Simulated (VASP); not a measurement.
# PbSe (Fm-3m) in VASP: relaxation of cell and atoms with LDA

Aim: the relaxation of cell and atoms of PbSe with LDA.

All numbers are computed with VASP 6.6.1; they aren't measurements. Logs are shortened: lines on timing, memory, paths and dates and some standing lists are left out, and cuts for length are marked.

## 1. The cell of the first run

Symmetry: Fm-3m, No. 225, cubic system. Conventional cell: a = 6.218 Å, b = 6.218 Å, c = 6.218 Å, α = 90.00°, β = 90.00°, γ = 90.00°. Pb (site symmetry m-3m) has 6 Se at 3.11 Å within 4.1 Å. Se (site symmetry m-3m) has 6 Pb at 3.11 Å within 4.1 Å.

## 2. Relaxation of cell and atoms, LDA

INCAR

```
ALGO = Normal
EDIFF = 1E-7
EDIFFG = -0.005
ENCUT = 500
GGA_COMPAT = F
IBRION = 2
ISIF = 3
ISMEAR = 0
LASPH = T
LCHARG = F
LREAL = F
LWAVE = F
NELM = 120
NELMIN = 4
NSW = 70
PREC = Accurate
SIGMA = 0.01
```

KPOINTS

```
k-points
0
Gamma
  10 10 10
```

POSCAR

```
PbSe
1.0
    0.0000000000      3.1089437883      3.1089437883
    3.1089437883      0.0000000000      3.1089437883
    3.1089437883      3.1089437883      0.0000000000
Pb Se
1 1
Direct
    0.0000000000      0.0000000000      0.0000000000
    0.5000000000      0.5000000000      0.5000000000
```

Potentials or basis: VASP PAW LDA potentials, release 64 (Pb_d, Se).

Command:

```console
$ cat potpaw_LDA.64/Pb_d/POTCAR potpaw_LDA.64/Se/POTCAR > POTCAR
$ mpirun -np 1 vasp_std > vasp.out
```

OUTCAR:

```text
EDIFF = 1E-7
   EDIFFG = -0.005
   ENCUT = 500
   IBRION = 2
   ISIF = 3
   ISMEAR = 0
   LASPH = T
   LREAL = F
   NELM = 120
   NELMIN = 4
   NSW = 70
   PREC = Accurate

 ion  position               nearest neighbor table
   1  0.000  0.000  0.000-   2 3.11   2 3.11   2 3.11   2 3.11   2 3.11   2 3.11
   2  0.500  0.500  0.500-   1 3.11   1 3.11   1 3.11   1 3.11   1 3.11   1 3.11

  LATTYP: Found a face centered cubic cell.
 ALAT       =     6.2178875766

  Lattice vectors:

 A1 = (   0.0000000000,   3.1089437883,   3.1089437883)
 A2 = (   3.1089437883,   0.0000000000,   3.1089437883)
 A3 = (   3.1089437883,   3.1089437883,   0.0000000000)

Analysis of symmetry for initial positions (statically):
=====================================================================
 Subroutine PRICEL returns:
 Original cell was already a primitive cell.

 Routine SETGRP: Setting up the symmetry group for a
 face centered cubic supercell.

 Subroutine GETGRP returns: Found 48 space group operations
 (whereof 48 operations were pure point group operations)
 out of a pool of 48 trial point group operations.

The static configuration has the point symmetry O_h .

Analysis of symmetry for dynamics (positions and initial velocities):
=====================================================================
 Subroutine PRICEL returns:
 Original cell was already a primitive cell.

 Routine SETGRP: Setting up the symmetry group for a
 face centered cubic supercell.

 Subroutine GETGRP returns: Found 48 space group operations
 (whereof 48 operations were pure point group operations)
 out of a pool of 48 trial point group operations.

The dynamic configuration has the point symmetry O_h .

 Subroutine INISYM returns: Found 48 space group operations
 (whereof 48 operations are pure point group operations),
 and found     1 'primitive' translations

----------------------------------------------------------------------------------------

                                     Primitive cell

  volume of cell :      60.0992

  direct lattice vectors                    reciprocal lattice vectors
     0.000000000  3.108943788  3.108943788    -0.160826324  0.160826324  0.160826324
     3.108943788  0.000000000  3.108943788     0.160826324 -0.160826324  0.160826324
     3.108943788  3.108943788  0.000000000     0.160826324  0.160826324 -0.160826324

  length of vectors
     4.396710470  4.396710470  4.396710470     0.278559364  0.278559364  0.278559364

  position of ions in fractional coordinates (direct lattice)
     0.000000000  0.000000000  0.000000000
     0.500000000  0.500000000  0.500000000

  ion indices of the primitive-cell ions
   primitive index   ion index
                 1           1
                 2           2

----------------------------------------------------------------------------------------

 KPOINTS: k-points

Automatic generation of k-mesh.
 Grid dimensions read from file:
 generate k-points for:   10   10   10

 Generating k-lattice:

  Cartesian coordinates                     Fractional coordinates (reciprocal lattice)
    -0.016082632  0.016082632  0.016082632     0.100000000  0.000000000  0.000000000
     0.016082632 -0.016082632  0.016082632     0.000000000  0.100000000  0.000000000
     0.016082632  0.016082632 -0.016082632     0.000000000  0.000000000  0.100000000

  Length of vectors
     0.027855936  0.027855936  0.027855936

  Shift w.r.t. Gamma in fractional coordinates (k-lattice)
     0.000000000  0.000000000  0.000000000

 Subroutine IBZKPT returns following result:
 ===========================================

 Found     47 irreducible k-points:

 Following reciprocal coordinates:
            Coordinates               Weight
  0.000000  0.000000  0.000000      1.000000
  0.100000  0.000000  0.000000      8.000000
  0.200000  0.000000  0.000000      8.000000
  0.300000  0.000000  0.000000      8.000000
  0.400000  0.000000  0.000000      8.000000
  0.500000  0.000000  0.000000      4.000000
[... 16 lines left out ...]
  0.300000  0.300000  0.000000      6.000000
  0.400000  0.300000  0.000000     24.000000
 [... further k-points ...]
   k-points           NKPTS =     47   k-points in BZ     NKDIM =     47   number of bands    NBANDS=     14
   number of dos      NEDOS =    301   number of ions     NIONS =      2
   total plane-waves  NPLWV =  32768
   dimension x,y,z NGX =    32 NGY =   32 NGZ =   32
   dimension x,y,z NGXF=    64 NGYF=   64 NGZF=   64
   ions per type =               1   1
   NGX,Y,Z   is equivalent  to a cutoff of  12.10, 12.10, 12.10 a.u.
   NGXF,Y,Z  is equivalent  to a cutoff of  24.20, 24.20, 24.20 a.u.
 SYSTEM =  unknown system
   PREC   = accura    normal or accurate (medium, high low for compatibility)
   ISTART =      0    job   : 0-new  1-cont  2-samecut
   ICHARG =      2    charge: 1-file 2-atom 10-const
   ISPIN  =      1    spin polarized calculation?
   LNONCOLLINEAR =      F non collinear calculations
   LSORBIT =      F    spin-orbit coupling
   LASPH  =      T    aspherical Exc in radial PAW
   ENCUT  =  500.0 eV  36.75 Ry    6.06 a.u.   8.02  8.02  8.02*2*pi/ulx,y,z
   NELM   =    120;   NELMIN=  4; NELMDL= -5     # of ELM steps
   EDIFF  = 0.1E-06   stopping-criterion for ELM
   LREAL  =      F    real-space projection
   EDIFFG = -.5E-02   stopping-criterion for IOM
   NSW    =     70    number of steps for IOM
   IBRION =      2    ionic relax: 0-MD 1-quasi-New 2-CG
   NFREE  =      1    steps in history (QN), initial steepest desc. (CG)
   ISIF   =      3    stress and relaxation
   ISYM   =      2    0-nonsym 1-usesym 2-fastsym
   POTIM  = 0.5000    time-step for ionic-motion
   TEBEG  =    0.0;   TEEND  =   0.0 temperature during run
   PSTRESS=    0.0 pullay stress
   NELECT =      20.0000    total number of electrons
   NUPDOWN=      -1.0000    fix difference up-down
   EMIN   =  10.00;   EMAX   =-10.00  energy-range for DOS
   EFERMI =   0.00;   METHOD = LEGACY
   ISMEAR =     0;   SIGMA  =   0.01  broadening in eV -4-tet -1-fermi 0-gaus
   EFERMI_NEDOS =   21; number of points for ismear=-14 and -15
   IALGO  =     38    algorithm
   IMIX   =      4    mixing-type and parameters
     AMIX     =   0.40;   BMIX     =  1.00
     AMIX_MAG =   1.60;   BMIX_MAG =  1.00
  volume/ion in A,a.u.               =      30.05       202.78
  Fermi-wavevector in a.u.,A,eV,Ry     =   1.134476  2.143849 17.511184  1.287036
  Thomas-Fermi vector in A             =   2.271180
   LORBIT       =      0    0 simple, 1 ext, 2 COOP (PROOUT), +10 PAW based schemes
   GGA     = CA    functional components
   LHFCALC =     F    Hartree Fock is set to
   AEXX    =    0.0000 exact exchange contribution
   IVDW    =     0    specifies the selected vdW correction
   LEPSILON=     F    determine dielectric tensor
   LRPA    =     F    only Hartree local field effects (RPA)
 conjugate gradient relaxation of ions
 non-spin polarized calculation
 Gauss-broadening in eV      SIGMA  =   0.01
  energy-cutoff  :      500.00
  volume of cell :       60.10
 maximum number of plane-waves:      1542
   NGX = 17   NGY = 17   NGZ = 17

--------------------------------------- Ionic step        1  -------------------------------------------

 number of electron      19.9999996 magnetization

 Free energy of the ion-electron system (eV)
  ---------------------------------------------------
  ext. energy  EPLUGINS =         0.00000000
  ---------------------------------------------------
  free energy    TOTEN  =        -9.39217196 eV

  energy without entropy =       -9.39217196  energy(sigma->0) =       -9.39217196

 E-fermi :   4.3522     XC(G=0):  -9.6363

 val. band max:        4.3005510387   @ k =   0.5000   0.0000   0.0000
 cond. band min:       4.6048068177   @ k =   0.5000   0.0000   0.0000
 fundamental gap:      0.3042557790
 Fermi energy:         4.3521629924

 k-point     1 :       0.0000    0.0000    0.0000
  band No.  band energies     occupation
      1     -12.3700      2.00000
      2     -12.3700      2.00000
      3     -12.3700      2.00000
      4     -12.3695      2.00000
      5     -12.3695      2.00000
      6      -8.8961      2.00000
      7      -2.1194      2.00000
      8       2.6731      2.00000
      9       2.6731      2.00000
     10       2.6731      2.00000
     11       8.8279      0.00000
     12       8.8279      0.00000
     13       8.8279      0.00000
     14      10.9018      0.00000
[... 377 lines left out ...]
      1     -12.4380      2.00000
      2     -12.3799      2.00000
      3     -12.3599      2.00000
      4     -12.3414      2.00000
      5     -12.3395      2.00000
      6      -7.9242      2.00000
      7      -3.3055      2.00000
      8       1.1173      2.00000
      9       1.6926      2.00000
     10       1.7841      2.00000
     11       8.0803      0.00000
     12       8.5052      0.00000
     13       8.9680      0.00000
     14       9.3466      0.00000

 [... further k-points ...]
[... 5 lines left out ...]
  --------------------------------------------------------------------------------------
  -------------------------------------------------------------------------------------
  Total       -1.5256756     -1.5256756     -1.5256756      0.0000000      0.0000000     -0.0000000
  in kB      -40.6728103    -40.6728103    -40.6728103      0.0000000      0.0000000     -0.0000000
  external PRESSURE =     -40.6728103 kB  Pullay stress =       0.0000000 kB
[... 89 lines left out ...]
  FREE ENERGIE OF THE ION-ELECTRON SYSTEM (eV)
  ---------------------------------------------------
  free  energy   TOTEN  =        -9.4584642742 eV

  energy  without entropy=       -9.4584606704  energy(sigma->0) =       -9.45846247

[... ionic steps 4 to 13 ...]

--------------------------------------- Ionic step       14  -------------------------------------------

 number of electron      20.0000005 magnetization

------------------------ aborting loop because EDIFF is reached ----------------------------------------
[... 67 lines left out ...]
--------------------------------------- Ionic step       16  -------------------------------------------

 number of electron      20.0000005 magnetization

 Free energy of the ion-electron system (eV)
  ---------------------------------------------------
  ext. energy  EPLUGINS =         0.00000000
  ---------------------------------------------------
  free energy    TOTEN  =        -9.45846807 eV

  energy without entropy =       -9.45846599  energy(sigma->0) =       -9.45846703

 E-fermi :   5.4322     XC(G=0): -10.0107

 val. band max:        5.4146310587   @ k =   0.5000   0.0000   0.0000
 cond. band min:       5.4497005561   @ k =   0.5000   0.0000   0.0000
 fundamental gap:      0.0350694973
 Fermi energy:         5.4321658086

 k-point     1 :       0.0000    0.0000    0.0000
  band No.  band energies     occupation
      1     -11.4699      2.00000
      2     -11.4699      2.00000
      3     -11.4660      2.00000
      4     -11.4660      2.00000
      5     -11.4660      2.00000
      6      -8.5533      2.00000
      7      -0.9439      2.00000
      8       3.3423      2.00000
      9       3.3423      2.00000
     10       3.3423      2.00000
     11      10.0599      0.00000
     12      10.0599      0.00000
     13      10.0599      0.00000
     14      11.7757      0.00000
[... 377 lines left out ...]
      1     -11.5785      2.00000
      2     -11.4804      2.00000
      3     -11.4565      2.00000
      4     -11.4263      2.00000
      5     -11.4236      2.00000
      6      -7.3577      2.00000
      7      -2.4873      2.00000
      8       1.6676      2.00000
      9       2.2523      2.00000
     10       2.3978      2.00000
     11       9.1129      0.00000
     12       9.5142      0.00000
     13      10.1995      0.00000
     14      10.5581      0.00000

 [... further k-points ...]
[... 5 lines left out ...]
  --------------------------------------------------------------------------------------
  -------------------------------------------------------------------------------------
  Total       -0.0089148     -0.0089148     -0.0089148      0.0000000      0.0000000      0.0000000
  in kB       -0.2583964     -0.2583964     -0.2583964      0.0000000      0.0000000      0.0000000
  external PRESSURE =      -0.2583964 kB  Pullay stress =       0.0000000 kB
[... 17 lines left out ...]
  FREE ENERGIE OF THE ION-ELECTRON SYSTEM (eV)
  ---------------------------------------------------
  free  energy   TOTEN  =        -9.4584680708 eV

  energy  without entropy=       -9.4584659854  energy(sigma->0) =       -9.45846703

 reached required accuracy - stopping structural energy minimisation
```

It took 2.1 min on 1 thread of Intel Xeon (Emerald Rapids), shared host; peak memory 0.19 GiB.

What came out:

* Free energy: -9.4585 eV
* Relaxed volume: 27.64 Å³/atom
* Relaxed cell: a = 4.276 Å, b = 4.276 Å, c = 4.276 Å, α = 60.00°, β = 60.00°, γ = 60.00°
* Space group after relaxing (to 0.1 Å): Fm-3m (No. 225)
* Energy gained by relaxing: 33.1 meV/atom
* Ionic steps: 16
* Pressure after relaxing: 0.0 GPa
* Band gap on the k mesh: 0.04 eV

The path:
| step | energy change (eV) | largest force (eV/Å) | pressure (GPa) | volume (Å³) |
| --- | --- | --- | --- | --- |
| 1 | 0.0000 | 0.0000 | -4.07 | 60.10 |
| 2 | -0.0584 | 0.0000 | 1.69 | 53.71 |
| 3 | -0.0663 | 0.0000 | 0.04 | 55.23 |
| 4 | -0.0663 | 0.0000 | -0.06 | 55.32 |
| 5 | -0.0663 | 0.0000 | -0.06 | 55.32 |
| 6 | -0.0663 | 0.0000 | -0.06 | 55.32 |
| 7 | -0.0663 | 0.0000 | -0.06 | 55.32 |
| 8 | -0.0663 | 0.0000 | -0.06 | 55.32 |
| 9 | -0.0663 | 0.0000 | -0.06 | 55.32 |
| 10 | -0.0663 | 0.0000 | -0.06 | 55.31 |
| 11 | -0.0663 | 0.0000 | -0.06 | 55.31 |
| 12 | -0.0663 | 0.0000 | -0.06 | 55.31 |
| 13 | -0.0663 | 0.0000 | -0.05 | 55.31 |
| 14 | -0.0663 | 0.0000 | -0.05 | 55.31 |
| 15 | -0.0663 | 0.0000 | -0.04 | 55.30 |
| 16 | -0.0663 | 0.0000 | -0.03 | 55.28 |

Final structure:
```
Pb Se
1.0
     0.00000    3.02344    3.02344
     3.02344    0.00000    3.02344
     3.02344    3.02344    0.00000
Pb Se
1 1
Direct
  0.00000 0.00000 0.00000
  0.50000 0.50000 0.50000
```

Caveat: spin-orbit coupling is left out, which moves the levels of the heavy elements. LDA usually gives volumes a few per cent too small.
